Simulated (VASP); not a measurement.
A run of VASP 6.6.1 is set up as follows.

Contents of INCAR:

```
SYSTEM = P
PREC = Accurate ; ENCUT = 400
EDIFF = 1E-6 ; ISMEAR = 0
SIGMA = 0.04 ; LREAL = .FALSE.
LASPH = .TRUE. ; NELM = 120
ALGO = Normal ; ISIF = 2
LWAVE = .FALSE. ; LCHARG = .FALSE.
LDIPOL = .TRUE. ; IDIPOL = 3
DIPOL = 0.5 0.5 0.618 ; GGA = PS
IVDW = 13 ; NBANDS = 18
GGA_COMPAT = .FALSE. ; NELMDL = -8
```

The input KPOINTS:

```
regular mesh
0
G
  12 9 1
  0 0 0
```

Contents of POSCAR:

```
P
1.0
    3.1924731002      0.0000000000      0.0000000000
    0.0000000000      4.4501140185      0.0000000000
    0.0000000000      0.0000000000     23.4434521249
P
4
Direct
    0.0000000000      0.5529317749      0.5660635652
    0.5000000000      0.9470682251      0.5660635652
    0.5000000000      0.0874738172      0.6702339988
    0.0000000000      0.4125261828      0.6702339988
```

Potentials or basis: VASP PAW PBE potentials, release 64 (P).

Run with:

```console
$ cat potpaw_PBE.64/P/POTCAR > POTCAR
$ mpirun -np 1 vasp_std > vasp.out
```

What does it give for the dispersion energy per atom?

-0.135 eV.

What does it give for the largest force?

2.920 eV/Å.

Predict the band gap on the k mesh.

zero (bands 10 and 11 overlap by 0.08 eV).

Forces in eV/Å, atoms in the order of the input:
```
P    0.000  2.662  1.200
P    0.000 -2.662  1.200
P    0.000 -0.684 -1.200
P    0.000  0.684 -1.200
```

Caveat: the PAW data sets were made with another functional, which shifts forces and pressure a little.

Timing: the PBEsol+D4 single point behind this (4 atoms in its input) needed 5.7 min on one MPI rank of Intel Xeon 8481C. The host was shared with other jobs, which can slow a run.
